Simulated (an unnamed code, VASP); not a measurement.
# One calculation of Si3C, two programs

Contents of INCAR:

```
PREC = Accurate
ENCUT = 1300
EDIFF = 1E-7
ISMEAR = 0
SIGMA = 0.1
LREAL = False
LASPH = True
NELM = 120
ALGO = Normal
ISIF = 3
LWAVE = False
LCHARG = False
GGA = PE
IBRION = 2
NSW = 90
EDIFFG = -0.04
GGA_COMPAT = False
NELMIN = 4
```

The input KPOINTS:

```
Automatic mesh
0
Gamma
  6 6 2
```

File POSCAR:

```
Si3C
1.0
    2.7434356100      0.0000000000      0.0000000000
    0.0000000000      2.7434356100      0.0000000000
    0.0000000000      0.0000000000      7.7596076900
Si C
3 1
Direct
    0.0000000000      0.0000000000      0.7500000000
    0.5000000000      0.5000000000      0.5000000000
    0.0000000000      0.0000000000      0.2500000000
    0.5000000000      0.5000000000      0.0000000000
```

Input for the unnamed code:

```yaml
crystal:
  lattice:
    - [2.74343561, 0.0, 0.0]
    - [0.0, 2.74343561, 0.0]
    - [0.0, 0.0, 7.75960769]
  atoms:
    - { symbol: Si, position: [0.0, 0.0, 0.75] }
    - { symbol: Si, position: [0.5, 0.5, 0.5] }
    - { symbol: Si, position: [0.0, 0.0, 0.25] }
    - { symbol: C, position: [0.5, 0.5, 0.0] }
basis:
  ecutwfc: 420
kpoints:
  mp_grid: { grid: [6, 6, 2] }
hamiltonian:
  xc: pbe
scf:
  occupations: { method: gaussian, width: 0.1 }
  lower_state_search: "off"
output:
  forces: true
  stress: true
  eigenvalues: true
relax:
  adjacent_minimum: "off"
  f_tol: 0.04
  max_steps: 70
  cell: { stress_tol: 0.4 }
```

Alike in both runs: task relaxation of cell and atoms; functional PBE; k mesh 6 × 6 × 2; occupations gaussian, width 0.1 eV; no spin polarisation.

|  | VASP | unnamed code |
| --- | --- | --- |
| version | VASP 6.6.1 | unnamed code |
| potentials or method | VASP PAW PBE potentials, release 64 (Si, C_h) | scalar-relativistic, plane waves, PAW |
| plane-wave cutoff (eV) | 1300 | 420 |
| valence electrons in the cell | 16 | 16 |

The unnamed code gave:

| Property | Result |
| --- | --- |
| gap on the k mesh at the Fermi level, each at its own relaxed structure (eV) | none |
| relaxed volume (Å³/atom) | 12.45 |
| relaxed length of the cell vector where the two differ most in proportion (Å) | 7.082 |

Task: Estimate VASP's values.

Result: gap on the k mesh at the Fermi level, each at its own relaxed structure (eV): none; relaxed volume (Å³/atom): 11.68; relaxed length of the cell vector where the two differ most in proportion (Å): 5.799.

A gap of «none» marks a metal or a gap that the smearing closes. One of these differences is far larger than is usual between the two programs; its cause wasn't traced.

The k mesh is coarse, so the values compare programs but aren't converged. Noted on VASP's run: the volume moved by over 15 %; too few bands were computed for a metal, which touches its energy and stress.

How long it took:

|  | unnamed code | VASP |
| --- | --- | --- |
| wall time | 21 s | not given |
| run on | 1 thread | 1 core |
| processor | Intel Xeon at 2.7 GHz | Intel Xeon Platinum 8488C (Sapphire Rapids) |
| launch command | `dft run input.yaml --threads 1 --pin off --max-ram 2560MiB --backend cpu --events-out ev --progress --plain --runs-dir out` | `mpirun -np 1 vasp_std > vasp.out` |

Each run was timed once on a host shared with other jobs, which can slow it. The unnamed code's time covers its whole relaxation, of 11 steps. The unnamed code was a development build. These times show the scale of the cost.
